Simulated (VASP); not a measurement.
Set up this calculation in VASP 6.6.1, as the native input.

- Task: single point
- Functional: LDA
- Potentials or basis: VASP PAW LDA potentials, release 64 (Ga_d, As)
- Cutoff: 400 eV
- k mesh: 1 × 1 × 1, shifted
- Occupations: fermi-dirac, width 0.01 eV
- Spin: no spin polarisation
- Dipole correction: no
- Further INCAR settings: LREAL = Auto; ALGO = Normal; EDIFF = 1e-06; NBANDS = 162

The structure of Ga15As17 (a cell with a defect) lies in POSCAR:

```
Ga15As17
1.0
   -5.6649742041      5.6649742041     -5.6649742041
    5.6649742041      5.6649742041      5.6649742041
    5.6649742041     -5.6649742041     -5.6649742041
Ga As
15 17
Direct
   -0.0018583245     -0.0019073280     -0.0045862566
   -0.0027601948      0.2497839375      0.7512539566
   -0.0032727040      0.5010035196      0.5001030282
   -0.0015860558      0.7448563812      0.2484020006
    0.2499680973     -0.0033348064      0.7512761892
    0.2498358172      0.5009924527      0.2469373308
    0.2502021945      0.7499224347      0.0001205083
    0.5013305431     -0.0036316595      0.5001108762
    0.5012859185      0.2495758510      0.2469005888
    0.5024683234      0.5023841001      0.0040432688
    0.5025347567      0.7535697678      0.7527880014
    0.7458992532     -0.0014434369      0.2486520804
    0.7501530199      0.2496444184     -0.0001864540
    0.7538385923      0.5023968040      0.7527361365
    0.7501213158      0.7496578041      0.4997014066
    0.2497153364      0.2489316757      0.4991187111
   -0.0004918303     -0.0007446961      0.7465545967
   -0.0111559552      0.2499947088      0.4999822379
   -0.0006217806      0.4959086938      0.2495709429
    0.0031719040      0.7524451986      0.0027773883
    0.2498345235     -0.0125595253      0.4998544859
    0.2497258153      0.2495404225      0.2376639062
    0.2498106923      0.5002874288     -0.0029209489
    0.2498285907      0.7466697865      0.7504285450
    0.4968833297     -0.0006044541      0.2498456468
    0.5004862836      0.2496442040     -0.0030314418
    0.5108248789      0.5106923338      0.7611290486
    0.5005448629      0.7463577999      0.4999737499
    0.7525366226      0.0028695020      0.0026097738
    0.7471258721      0.2496141545      0.7501849878
    0.7467220975      0.5000699375      0.4998160269
    0.7527192224      0.7524567208      0.2529002932
```

These files were run (other wordings do the same):

INCAR

```
SYSTEM = Ga15As17
ALGO = Normal
EDIFF = 1E-6
ENCUT = 400
GGA = CA
GGA_COMPAT = .False.
ISIF = 2
ISMEAR = -1
LASPH = .True.
LCHARG = .True.
LELF = .True.
LREAL = Auto
LVHAR = .True.
LWAVE = .False.
NBANDS = 162
NELM = 120
PREC = Accurate
SIGMA = 0.01
```

KPOINTS

```
Automatic mesh
0
Gamma
  1 1 1
  0.25 0.25 0.25
```

Potentials or basis: VASP PAW LDA potentials, release 64 (Ga_d, As).

Launch:

```console
$ cat potpaw_LDA.64/Ga_d/POTCAR potpaw_LDA.64/As/POTCAR > POTCAR
$ mpirun -np 1 vasp_std > vasp.out
```

It gave:

* Pressure: -0.8 GPa
* Largest force: 0.048 eV/Å
* Band gap on the k mesh: 1.05 eV

Caveat: the k points lie up to 0.78 Å⁻¹ apart.

Run time: 3.5 min on 1 thread of Intel Xeon 8481C, on a shared host, peak memory 0.44 GiB.
